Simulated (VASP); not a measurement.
# HfZr3S8 (P2/m) in VASP: notebook, part 2 of 2

VASP 6.6.1. The steps go on from the part before.

## 3. Single point, PBE

This run uses another cell than the first one, of 21.60 Å³/atom.

Input file INCAR:

```
ALGO = Normal
EDIFF = 1E-7
ENCUT = 520
GGA = PE
ISIF = 2
ISMEAR = 0
LASPH = True
LCHARG = True
LELF = True
LREAL = False
LVHAR = True
LWAVE = False
NBANDS = 59
NELM = 60
PREC = Accurate
SIGMA = 0.1
```

Input file KPOINTS:

```
k-points
0
Gamma
  4 4 4
```

Input file POSCAR:

```
HfZr3S8
1.0
    5.8522736900      0.0000000000      0.0000000000
    0.0000000000      7.1520295600      0.0000000000
    0.0000000000      0.0000000000      6.1938392900
Zr Hf S
3 1 8
Direct
    0.0000000000      0.7500000000      0.5000000000
    0.0000000000      0.5000000000      0.0000000000
    0.0000000000      0.2500000000      0.5000000000
    0.0000000000      0.0000000000      0.0000000000
    0.7620900300      0.0000000000      0.6666666700
    0.7620900300      0.7500000000      0.1666666700
    0.7620900300      0.5000000000      0.6666666700
    0.7620900300      0.2500000000      0.1666666700
    0.2379099700      0.2500000000      0.8333333300
    0.2379099700      0.0000000000      0.3333333300
    0.2379099700      0.7500000000      0.8333333300
    0.2379099700      0.5000000000      0.3333333300
```

Potentials or basis: VASP PAW PBE potentials, release 64 (Zr_sv, Hf_pv, S).

Run with:

```bash
cat potpaw_PBE.64/Zr_sv/POTCAR potpaw_PBE.64/Hf_pv/POTCAR potpaw_PBE.64/S/POTCAR > POTCAR
mpirun -np 1 vasp_std > vasp.out
```

OUTCAR:

```text
EDIFF = 1E-7
   ENCUT = 520
   GGA = PE
   ISIF = 2
   ISMEAR = 0
   LASPH = True
   LREAL = False
   NELM = 60
   PREC = Accurate

 ion  position               nearest neighbor table
   1  0.000  0.750  0.500-   6 2.49  11 2.49   7 2.49  10 2.49   5 2.49  12 2.49   3 3.58   3 3.58
                             4 3.58   2 3.58   4 3.58   2 3.58
   2  0.000  0.500  0.000-   7 2.49  12 2.49   8 2.49   9 2.49  11 2.49   6 2.49   4 3.58   4 3.58
                             1 3.58   1 3.58   3 3.58   3 3.58
   3  0.000  0.250  0.500-   8 2.49   9 2.49   5 2.49   7 2.49  10 2.49  12 2.49   1 3.58   1 3.58
                             4 3.58   2 3.58   4 3.58   2 3.58
   4  0.000  0.000  0.000-   5 2.49  10 2.49   8 2.49   9 2.49   6 2.49  11 2.49   2 3.58   2 3.58
                             3 3.58   1 3.58   3 3.58   1 3.58
   5  0.762  0.000  0.667-   4 2.49   3 2.49   1 2.49
   6  0.762  0.750  0.167-   1 2.49   2 2.49   4 2.49
   7  0.762  0.500  0.667-   2 2.49   1 2.49   3 2.49
   8  0.762  0.250  0.167-   3 2.49   2 2.49   4 2.49
   9  0.238  0.250  0.833-   3 2.49   2 2.49   4 2.49
  10  0.238  0.000  0.333-   4 2.49   3 2.49   1 2.49
  11  0.238  0.750  0.833-   1 2.49   2 2.49   4 2.49
  12  0.238  0.500  0.333-   2 2.49   1 2.49   3 2.49

  LATTYP: Found a simple orthorhombic cell.
 ALAT       =     5.8522736900
 B/A-ratio  =     1.0583645978
 C/A-ratio  =     1.2220941704

  Lattice vectors:

 A1 = (  -5.8522736900,   0.0000000000,   0.0000000000)
 A2 = (   0.0000000000,   0.0000000000,   6.1938392900)
 A3 = (   0.0000000000,   7.1520295600,   0.0000000000)

Analysis of symmetry for initial positions (statically):
=====================================================================
 Subroutine PRICEL returns:
 Original cell was already a primitive cell.

 Routine SETGRP: Setting up the symmetry group for a
 simple orthorhombic supercell.

 Subroutine GETGRP returns: Found  4 space group operations
 (whereof  4 operations were pure point group operations)
[... 167 lines left out ...]
 non-spin polarized calculation
 Gauss-broadening in eV      SIGMA  =   0.10
  energy-cutoff  :      520.00
  volume of cell :      259.25
 maximum number of plane-waves:      7002
 NGX is ok and might be reduce to    48

 number of electron      94.0000009 magnetization

 Free energy of the ion-electron system (eV)
  ---------------------------------------------------
  ext. energy  EPLUGINS =         0.00000000
  ---------------------------------------------------
  free energy    TOTEN  =       -86.41865379 eV

  energy without entropy =      -86.41865379  energy(sigma->0) =      -86.41865379

 E-fermi :   5.1807     XC(G=0):  -9.7531

 val. band max:        4.7008624977   @ k =   0.0000   0.2500   0.0000
 cond. band min:       5.6690535237   @ k =   0.5000   0.0000   0.5000
 fundamental gap:      0.9681910260
 Fermi energy:         5.1806727138

 k-point     1 :       0.0000    0.0000    0.0000
  band No.  band energies     occupation
      1     -43.9690      2.00000
      2     -43.9484      2.00000
      3     -43.9463      2.00000
      4     -25.7827      2.00000
      5     -25.7827      2.00000
      6     -25.7708      2.00000
[... 1477 lines left out ...]
     58       8.7307      0.00000
     59       8.8133      0.00000

 [... further k-points ...]

------------------------ aborting loop because EDIFF is reached ----------------------------------------

  FORCE on cell =-STRESS in cart. coord.  units (eV):
  Direction    XX          YY          ZZ          XY          YZ          ZX
  --------------------------------------------------------------------------------------
  -------------------------------------------------------------------------------------
  Total       15.9182045     16.5878234     16.4981147      0.0000000      0.0000000     -0.0002921
  in kB       98.3763714    102.5146947    101.9602850      0.0000000      0.0000000     -0.0018053
  external PRESSURE =     100.9504504 kB  Pullay stress =       0.0000000 kB

 VOLUME and BASIS-vectors are now :
 -----------------------------------------------------------------------------
  energy-cutoff  :      520.00
  volume of cell :      259.25
      direct lattice vectors                 reciprocal lattice vectors
     5.852273690  0.000000000  0.000000000     0.170873758  0.000000000  0.000000000
     0.000000000  7.152029560  0.000000000     0.000000000  0.139820451  0.000000000
     0.000000000  0.000000000  6.193839290     0.000000000  0.000000000  0.161450750

 POSITION                                       TOTAL-FORCE (eV/Angst)
 -----------------------------------------------------------------------------------
      0.00000      5.36402      3.09692         0.000000     -0.009573     -0.000000
      0.00000      3.57601      0.00000         0.000000     -0.000000     -0.000000
      0.00000      1.78801      3.09692         0.000000      0.009573     -0.000000
      0.00000      0.00000      0.00000         0.000000     -0.000000     -0.000000
      4.45996      0.00000      4.12923        -1.187984     -0.000000      0.226291
      4.45996      5.36402      1.03231        -1.191324      0.187785     -0.109904
      4.45996      3.57601      4.12923        -1.281910     -0.000000     -0.006426
      4.45996      1.78801      1.03231        -1.191324     -0.187785     -0.109904
      1.39231      1.78801      5.16153         1.191324     -0.187785      0.109904
      1.39231      0.00000      2.06461         1.187984     -0.000000     -0.226291
      1.39231      5.36402      5.16153         1.191324      0.187785      0.109904
      1.39231      3.57601      2.06461         1.281910      0.000000      0.006426
 -----------------------------------------------------------------------------------
    total drift:                               -0.000000      0.000000      0.000000

  FREE ENERGIE OF THE ION-ELECTRON SYSTEM (eV)
  ---------------------------------------------------
  free  energy   TOTEN  =       -86.4186537941 eV

  energy  without entropy=      -86.4186537941  energy(sigma->0) =      -86.41865379
```

OSZICAR:

```text
N       E                     dE             d eps       ncg     rms          rms(c)
DAV:   1     0.774480919021E+03    0.77448E+03   -0.45897E+04  3548   0.147E+03
DAV:   2    -0.218293711342E+02   -0.79631E+03   -0.76951E+03  4383   0.375E+02
DAV:   3    -0.880096077899E+02   -0.66180E+02   -0.65362E+02  4960   0.923E+01
DAV:   4    -0.934225894201E+02   -0.54130E+01   -0.54030E+01  6224   0.217E+01
DAV:   5    -0.937163924328E+02   -0.29380E+00   -0.29377E+00  4896   0.368E+00    0.647E+01
DAV:   6    -0.866038198785E+02    0.71126E+01   -0.21731E+01  3948   0.161E+01    0.406E+01
DAV:   7    -0.864397375210E+02    0.16408E+00   -0.53986E+00  5528   0.723E+00    0.148E+01
DAV:   8    -0.864333866952E+02    0.63508E-02   -0.60274E-01  4144   0.303E+00    0.198E+00
DAV:   9    -0.864185074246E+02    0.14879E-01   -0.75899E-02  4480   0.984E-01    0.116E+00
DAV:  10    -0.864188212259E+02   -0.31380E-03   -0.19904E-02  4429   0.486E-01    0.371E-01
DAV:  11    -0.864186087251E+02    0.21250E-03   -0.88566E-04  4632   0.127E-01    0.172E-01
DAV:  12    -0.864186428472E+02   -0.34122E-04   -0.27089E-04  4311   0.609E-02    0.758E-02
DAV:  13    -0.864186512169E+02   -0.83697E-05   -0.23981E-05  4888   0.169E-02    0.126E-02
DAV:  14    -0.864186529859E+02   -0.17689E-05   -0.23863E-06  4367   0.566E-03    0.572E-03
DAV:  15    -0.864186535422E+02   -0.55629E-06   -0.14827E-06  3693   0.416E-03    0.214E-03
DAV:  16    -0.864186537600E+02   -0.21780E-06   -0.50680E-08  2393   0.952E-04    0.808E-04
DAV:  17    -0.864186537941E+02   -0.34131E-07   -0.29899E-08  2078   0.594E-04
   1 F= -.86418654E+02 E0= -.86418654E+02  d E =-.418126E-12
```

Wall time 8.7 min (1 thread of Intel Xeon 8481C, shared host); peak memory 0.59 GiB.

What came out:

```yaml
Free_energy: -86.4187 eV
Pressure: 10.1 GPa
Largest_force: 1.282 eV/Å
Band_gap_on_the_k_mesh: 0.97 eV (least direct gap 1.15 eV)
```

Forces on the atoms (eV/Å):
```
Zr   0.000 -0.010  0.000
Zr   0.000  0.000  0.000
Zr   0.000  0.010  0.000
Hf   0.000  0.000  0.000
S   -1.188  0.000  0.226
S   -1.191  0.188 -0.110
S   -1.282  0.000 -0.006
S   -1.191 -0.188 -0.110
S    1.191 -0.188  0.110
S    1.188  0.000 -0.226
S    1.191  0.188  0.110
S    1.282  0.000  0.006
```

Stress tensor (GPa, compression positive):
```
 9.84  0.00  0.00
 0.00 10.25  0.00
 0.00  0.00 10.20
```

Caveat: the cell stands under pressure; spin-orbit coupling is left out, which moves the levels of the heavy elements; this functional lacks dispersion, which binds layers or chains, so the pressure and a relaxed spacing across them are unreliable; forces of over 1 eV/Å act on the atoms, so gaps and moduli don't describe the material at rest. A k mesh can miss the band edges.
